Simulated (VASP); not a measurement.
# PbO (P6_3mc) in VASP: further runs

The runs below take PbO through relaxation of shape and atoms at fixed volume, with PBE.

Everything below comes from runs of VASP 6.6.1. Logs are shortened: lines on timing, memory, paths and dates and some standing lists are left out, and cuts for length are marked.

## (1) The cell of the first run

The structure is hexagonal, space group P6_3mc (No. 186). The conventional cell has a = 4.171 Å, b = 4.171 Å, c = 5.605 Å, α = 90.00°, β = 90.00°, γ = 120.00°. Pb (site symmetry 3m) has 4 O at 2.34 to 2.45 Å within 3.1 Å. Within 3.1 Å of O (site symmetry 3m) lie 4 Pb at 2.34 to 2.45 Å.

## (2) Relaxation of shape and atoms at fixed volume, PBE (21.11 Å³/atom)

The input, INCAR:

```
SYSTEM = PbO
PREC     = Accurate       ! precision mode
ENCUT    = 600            ! plane-wave cutoff, eV
EDIFF    = 1E-7           ! SCF threshold, eV
ISMEAR   = 0              ! smearing method
SIGMA    = 0.05           ! smearing width, eV
LREAL    = .FALSE.        ! projectors in reciprocal space
LASPH    = .TRUE.         ! aspherical terms in the spheres
NELM     = 80             ! most SCF steps
ALGO     = Normal         ! electronic algorithm
ISIF     = 4              ! what is computed and relaxed
LWAVE    = .FALSE.        ! write WAVECAR
LCHARG   = .FALSE.        ! write CHGCAR
GGA      = PE             ! functional
IBRION   = 2              ! ionic algorithm
NSW      = 60             ! ionic steps
EDIFFG   = -0.01          ! ionic threshold
```

The input, KPOINTS:

```
Automatic mesh
0
G
  10 10 6
  0 0 0
```

The input, POSCAR:

```
PbO
1.0
    4.1713110488      0.0000000000      0.0000000000
   -2.0856555244      3.6124613354      0.0000000000
    0.0000000000      0.0000000000      5.6045545034
Pb O
2 2
Direct
    0.6666666667      0.3333333333      0.0217739894
    0.3333333333      0.6666666667      0.5217739894
    0.6666666667      0.3333333333      0.6034260106
    0.3333333333      0.6666666667      0.1034260106
```

Potentials or basis: VASP PAW PBE potentials, release 64 (Pb_d, O).

Started as:

```bash
$ cat potpaw_PBE.64/Pb_d/POTCAR potpaw_PBE.64/O/POTCAR > POTCAR
$ mpirun -np 1 vasp_std > vasp.out
```

OUTCAR:

```text
SYSTEM = PbO
   PREC = Accurate
   ENCUT = 600
   EDIFF = 1E-7
   ISMEAR = 0
   LREAL = .FALSE.
   LASPH = .TRUE.
   NELM = 80
   ISIF = 4
   GGA = PE
   IBRION = 2
   NSW = 60
   EDIFFG = -0.01

 ion  position               nearest neighbor table
   1  0.667  0.333  0.022-   3 2.34   4 2.45   4 2.45   4 2.45   2 3.69   2 3.69   2 3.69   2 3.69
                             2 3.69   2 3.69
   2  0.333  0.667  0.522-   4 2.34   3 2.45   3 2.45   3 2.45   1 3.69   1 3.69   1 3.69   1 3.69
                             1 3.69   1 3.69
   3  0.667  0.333  0.603-   1 2.34   2 2.45   2 2.45   2 2.45
   4  0.333  0.667  0.103-   2 2.34   1 2.45   1 2.45   1 2.45

  LATTYP: Found a hexagonal cell.
 ALAT       =     4.1713110488
 C/A-ratio  =     1.3435954399

  Lattice vectors:

 A1 = (   4.1713110488,   0.0000000000,   0.0000000000)
 A2 = (  -2.0856555244,   3.6124613354,   0.0000000000)
 A3 = (   0.0000000000,   0.0000000000,   5.6045545034)

Analysis of symmetry for initial positions (statically):
=====================================================================
 Subroutine PRICEL returns:
 Original cell was already a primitive cell.

 Routine SETGRP: Setting up the symmetry group for a
 hexagonal supercell.

 Subroutine GETGRP returns: Found 12 space group operations
 (whereof  6 operations were pure point group operations)
 out of a pool of 24 trial point group operations.

The static configuration has the point symmetry C_3v.
 The point group associated with its full space group is C_6v.

Analysis of symmetry for dynamics (positions and initial velocities):
=====================================================================
 Subroutine PRICEL returns:
 Original cell was already a primitive cell.

 Routine SETGRP: Setting up the symmetry group for a
 hexagonal supercell.

 Subroutine GETGRP returns: Found 12 space group operations
 (whereof  6 operations were pure point group operations)
 out of a pool of 24 trial point group operations.

The dynamic configuration has the point symmetry C_3v.
 The point group associated with its full space group is C_6v.

 Subroutine INISYM returns: Found 12 space group operations
 (whereof  6 operations are pure point group operations),
 and found     1 'primitive' translations

----------------------------------------------------------------------------------------

                                     Primitive cell

  volume of cell :      84.4533

  direct lattice vectors                    reciprocal lattice vectors
     4.171311049  0.000000000  0.000000000     0.239732781  0.138409786  0.000000000
    -2.085655524  3.612461335  0.000000000     0.000000000  0.276819572  0.000000000
     0.000000000  0.000000000  5.604554503     0.000000000  0.000000000  0.178426314

  length of vectors
     4.171311049  4.171311049  5.604554503     0.276819572  0.276819572  0.178426314

  position of ions in fractional coordinates (direct lattice)
     0.666666667  0.333333333  0.021773989
     0.333333333  0.666666667  0.521773989
     0.666666667  0.333333333  0.603426011
     0.333333333  0.666666667  0.103426011

  ion indices of the primitive-cell ions
   primitive index   ion index
                 1           1
                 2           2
                 3           3
                 4           4

----------------------------------------------------------------------------------------

 KPOINTS: Automatic mesh

Automatic generation of k-mesh.
 Grid dimensions read from file:
 generate k-points for:   10   10    6

 Generating k-lattice:

  Cartesian coordinates                     Fractional coordinates (reciprocal lattice)
     0.023973278  0.013840979  0.000000000     0.100000000  0.000000000  0.000000000
     0.000000000  0.027681957  0.000000000     0.000000000  0.100000000  0.000000000
     0.000000000  0.000000000  0.029737719     0.000000000  0.000000000  0.166666667

  Length of vectors
     0.027681957  0.027681957  0.029737719

  Shift w.r.t. Gamma in fractional coordinates (k-lattice)
     0.000000000  0.000000000  0.000000000

 Subroutine IBZKPT returns following result:
 ===========================================

 Found     56 irreducible k-points:

 Following reciprocal coordinates:
            Coordinates               Weight
  0.000000  0.000000  0.000000      1.000000
  0.100000  0.000000  0.000000      6.000000
  0.200000  0.000000  0.000000      6.000000
  0.300000  0.000000  0.000000      6.000000
  0.400000  0.000000  0.000000      6.000000
  0.500000  0.000000  0.000000      3.000000
[... 16 lines left out ...]
  0.300000  0.100000  0.166667     24.000000
  0.400000  0.100000  0.166667     24.000000
 [... further k-points ...]
   k-points           NKPTS =     56   k-points in BZ     NKDIM =     56   number of bands    NBANDS=     24
   number of dos      NEDOS =    301   number of ions     NIONS =      4
   total plane-waves  NPLWV =  62208
   dimension x,y,z NGX =    36 NGY =   36 NGZ =   48
   dimension x,y,z NGXF=    72 NGYF=   72 NGZF=   96
   ions per type =               2   2
   NGX,Y,Z   is equivalent  to a cutoff of  14.35, 14.35, 14.24 a.u.
   NGXF,Y,Z  is equivalent  to a cutoff of  28.70, 28.70, 28.48 a.u.
 SYSTEM =  PbO
   PREC   = accura    normal or accurate (medium, high low for compatibility)
   ISTART =      0    job   : 0-new  1-cont  2-samecut
   ICHARG =      2    charge: 1-file 2-atom 10-const
   ISPIN  =      1    spin polarized calculation?
   LNONCOLLINEAR =      F non collinear calculations
   LSORBIT =      F    spin-orbit coupling
   LASPH  =      T    aspherical Exc in radial PAW
   ENCUT  =  600.0 eV  44.10 Ry    6.64 a.u.   8.33  8.33 11.19*2*pi/ulx,y,z
   NELM   =     80;   NELMIN=  2; NELMDL= -5     # of ELM steps
   EDIFF  = 0.1E-06   stopping-criterion for ELM
   LREAL  =      F    real-space projection
   EDIFFG = -.1E-01   stopping-criterion for IOM
   NSW    =     60    number of steps for IOM
   IBRION =      2    ionic relax: 0-MD 1-quasi-New 2-CG
   NFREE  =      1    steps in history (QN), initial steepest desc. (CG)
   ISIF   =      4    stress and relaxation
   ISYM   =      2    0-nonsym 1-usesym 2-fastsym
   POTIM  = 0.5000    time-step for ionic-motion
   TEBEG  =    0.0;   TEEND  =   0.0 temperature during run
   PSTRESS=    0.0 pullay stress
   NELECT =      40.0000    total number of electrons
   NUPDOWN=      -1.0000    fix difference up-down
   EMIN   =  10.00;   EMAX   =-10.00  energy-range for DOS
   EFERMI =   0.00;   METHOD = LEGACY
   ISMEAR =     0;   SIGMA  =   0.05  broadening in eV -4-tet -1-fermi 0-gaus
   EFERMI_NEDOS =   21; number of points for ismear=-14 and -15
   IALGO  =     38    algorithm
   IMIX   =      4    mixing-type and parameters
     AMIX     =   0.40;   BMIX     =  1.00
     AMIX_MAG =   1.60;   BMIX_MAG =  1.00
  volume/ion in A,a.u.               =      21.11       142.48
  Fermi-wavevector in a.u.,A,eV,Ry     =   1.276113  2.411504 22.156610  1.628465
  Thomas-Fermi vector in A             =   2.408788
   LORBIT       =      0    0 simple, 1 ext, 2 COOP (PROOUT), +10 PAW based schemes
   GGA     = PE    functional components
   LHFCALC =     F    Hartree Fock is set to
   AEXX    =    0.0000 exact exchange contribution
   IVDW    =     0    specifies the selected vdW correction
   LEPSILON=     F    determine dielectric tensor
   LRPA    =     F    only Hartree local field effects (RPA)
 conjugate gradient relaxation of ions
 non-spin polarized calculation
 Gauss-broadening in eV      SIGMA  =   0.05
  energy-cutoff  :      600.00
  volume of cell :       84.45
 maximum number of plane-waves:      2854
 NGX is ok and might be reduce to    36

--------------------------------------- Ionic step        1  -------------------------------------------

 number of electron      40.0000004 magnetization

 Free energy of the ion-electron system (eV)
  ---------------------------------------------------
  ext. energy  EPLUGINS =         0.00000000
  ---------------------------------------------------
  free energy    TOTEN  =       -20.84540991 eV

  energy without entropy =      -20.84540991  energy(sigma->0) =      -20.84540991

------------------------ aborting loop because EDIFF is reached ----------------------------------------

  FORCE on cell =-STRESS in cart. coord.  units (eV):
  Direction    XX          YY          ZZ          XY          YZ          ZX
  --------------------------------------------------------------------------------------
  -------------------------------------------------------------------------------------
  Total        1.7529677      1.7529677      1.7674371      0.0000000     -0.0000000      0.0000000
  in kB       33.2558167     33.2558167     33.5303184      0.0000000     -0.0000000      0.0000000
  external PRESSURE =      33.3473173 kB  Pullay stress =       0.0000000 kB
[... 175 lines left out ...]
  energy  without entropy=      -20.8473237012  energy(sigma->0) =      -20.84732370

--------------------------------------- Ionic step        6  -------------------------------------------

 number of electron      40.0000000 magnetization

 Free energy of the ion-electron system (eV)
  ---------------------------------------------------
  ext. energy  EPLUGINS =         0.00000000
  ---------------------------------------------------
  free energy    TOTEN  =       -20.84768043 eV

  energy without entropy =      -20.84768043  energy(sigma->0) =      -20.84768043

 E-fermi :   5.0883     XC(G=0):  -9.5206

 val. band max:        4.8333126855   @ k =   0.3000   0.3000   0.5000
 cond. band min:       6.6163313585   @ k =   0.5000   0.0000   0.3333
 fundamental gap:      1.7830186731
 Fermi energy:         5.0883433311

 k-point     1 :       0.0000    0.0000    0.0000
  band No.  band energies     occupation
      1     -12.9930      2.00000
      2     -12.8065      2.00000
      3     -11.3557      2.00000
      4     -11.3557      2.00000
      5     -11.3131      2.00000
      6     -11.3131      2.00000
[... 637 lines left out ...]
     23       9.3625      0.00000
     24      10.1731      0.00000

 [... further k-points ...]

------------------------ aborting loop because EDIFF is reached ----------------------------------------

  FORCE on cell =-STRESS in cart. coord.  units (eV):
  Direction    XX          YY          ZZ          XY          YZ          ZX
  --------------------------------------------------------------------------------------
  -------------------------------------------------------------------------------------
  Total        1.4767327      1.4767327      1.5298605      0.0000000     -0.0000000      0.0000000
  in kB       28.0153209     28.0153209     29.0232166      0.0000000     -0.0000000      0.0000000
  external PRESSURE =      28.3512861 kB  Pullay stress =       0.0000000 kB
[... 19 lines left out ...]
  FREE ENERGIE OF THE ION-ELECTRON SYSTEM (eV)
  ---------------------------------------------------
  free  energy   TOTEN  =       -20.8476804293 eV

  energy  without entropy=      -20.8476804293  energy(sigma->0) =      -20.84768043

 reached required accuracy - stopping structural energy minimisation
```

Run time: 4.9 min. Hardware: 1 thread of Intel Xeon 6975P-C (Granite Rapids), shared host; peak memory 0.32 GiB.

Results:

- Free energy: -20.8477 eV
- Energy gained by relaxing: 0.6 meV/atom
- Ionic steps: 6
- Pressure after relaxing: 2.8 GPa
- Band gap on the k mesh: 1.78 eV (least direct gap 1.90 eV)

Stress tensor (GPa, compression positive):
```
2.80 0.00 0.00
0.00 2.80 0.00
0.00 0.00 2.90
```

Step by step:
```csv
step,energy change (eV),largest force (eV/Å),pressure (GPa),volume (Å³)
1,0.0000,0.0528,3.33,84.45
2,-0.0004,0.0350,3.28,84.45
3,-0.0008,0.0003,3.19,84.45
4,-0.0011,0.0002,3.15,84.45
5,-0.0019,0.0013,3.04,84.45
6,-0.0023,0.0016,2.84,84.45
```

Final structure:
```
Pb O
1.0
     4.20110    0.00000    0.00000
    -2.10055    3.63826    0.00000
     0.00000    0.00000    5.52535
Pb O
2 2
Direct
  0.66667 0.33333 0.02666
  0.33333 0.66667 0.52666
  0.66667 0.33333 0.59854
  0.33333 0.66667 0.09854
```

Caveat: spin-orbit coupling is left out, which moves the levels of the heavy elements. A k mesh can miss the band edges.

## (3) Relaxation of shape and atoms at fixed volume, PBE (21.45 Å³/atom)

This run uses another cell than the first one, of 21.45 Å³/atom.

The input, INCAR:

```
SYSTEM = PbO
ALGO = Normal ; EDIFF = 1E-7
EDIFFG = -0.01 ; ENCUT = 600
GGA = PE ; IBRION = 2
ISIF = 4 ; ISMEAR = 0
LASPH = .TRUE. ; LCHARG = .FALSE.
LREAL = .FALSE. ; LWAVE = .FALSE.
NELM = 100 ; NSW = 60
PREC = Accurate ; SIGMA = 0.05
```

The input, KPOINTS:

```
k-points
0
G
  10 10 6
  0 0 0
```

The input, POSCAR:

```
PbO
1.0
    4.1655519884      0.0000000000      0.0000000000
   -2.0827759942      3.6074738427      0.0000000000
    0.0000000000      0.0000000000      5.7092696449
Pb O
2 2
Direct
    0.6666666667      0.3333333333      0.0177594782
    0.3333333333      0.6666666667      0.5177594782
    0.6666666667      0.3333333333      0.6074405218
    0.3333333333      0.6666666667      0.1074405218
```

Potentials or basis: VASP PAW PBE potentials, release 64 (Pb_d, O).

Started as:

```bash
$ cat potpaw_PBE.64/Pb_d/POTCAR potpaw_PBE.64/O/POTCAR > POTCAR
$ mpirun -np 1 vasp_std > vasp.out
```

Wall time 4.8 min (1 thread of Intel Xeon 6975P-C (Granite Rapids), shared host); peak memory 0.32 GiB.

It converged, with:

```yaml
Free_energy: -20.8696 eV
Energy_gained_by_relaxing: 0.9 meV/atom
Ionic_steps: 7
Pressure_after_relaxing: 2.0 GPa
Band_gap_on_the_k_mesh: 1.85 eV (least direct gap 2.03 eV)
```

The path:
```csv
step,energy change (eV),largest force (eV/Å),pressure (GPa),volume (Å³)
1,0.0000,0.0614,2.52,85.79
2,-0.0006,0.0404,2.46,85.79
3,-0.0011,0.0018,2.35,85.79
4,-0.0016,0.0015,2.31,85.79
5,-0.0027,0.0009,2.19,85.79
6,-0.0034,0.0029,1.96,85.79
7,-0.0034,0.0019,2.02,85.79
```

Final structure:
```cif
data_structure
_symmetry_space_group_name_H-M 'P 1'
_symmetry_Int_Tables_number 1
_cell_length_a 4.1989
_cell_length_b 4.1989
_cell_length_c 5.6189
_cell_angle_alpha 90.000
_cell_angle_beta 90.000
_cell_angle_gamma 120.000
_cell_volume 85.79
loop_
_atom_site_label
_atom_site_type_symbol
_atom_site_fract_x
_atom_site_fract_y
_atom_site_fract_z
_atom_site_occupancy
Pb1 Pb 0.66667 0.33333 0.02265 1
Pb2 Pb 0.33333 0.66667 0.52265 1
O1 O 0.66667 0.33333 0.60255 1
O2 O 0.33333 0.66667 0.10255 1
```

Levels at points of the mesh, in eV from the valence-band top:
```tsv
k point	band 16	band 17	band 18	band 19	band 20	band 21	band 22	band 23	band 24
(0.00, 0.00, 0.00)	-2.88	-2.88	-2.14	-2.14	-2.10	3.81	4.69	4.69	5.35
(0.50, 0.00, 0.00)	-3.68	-2.92	-2.55	-0.95	-0.84	2.18	3.53	4.79	5.32
(0.00, 0.00, 0.50)	-2.49	-2.49	-2.49	-1.56	-1.56	3.58	3.58	4.79	4.79
(0.50, 0.00, 0.50)	-3.11	-2.58	-2.58	-0.63	-0.63	1.88	1.88	4.78	4.78
```

Caveat: spin-orbit coupling is left out, which moves the levels of the heavy elements.
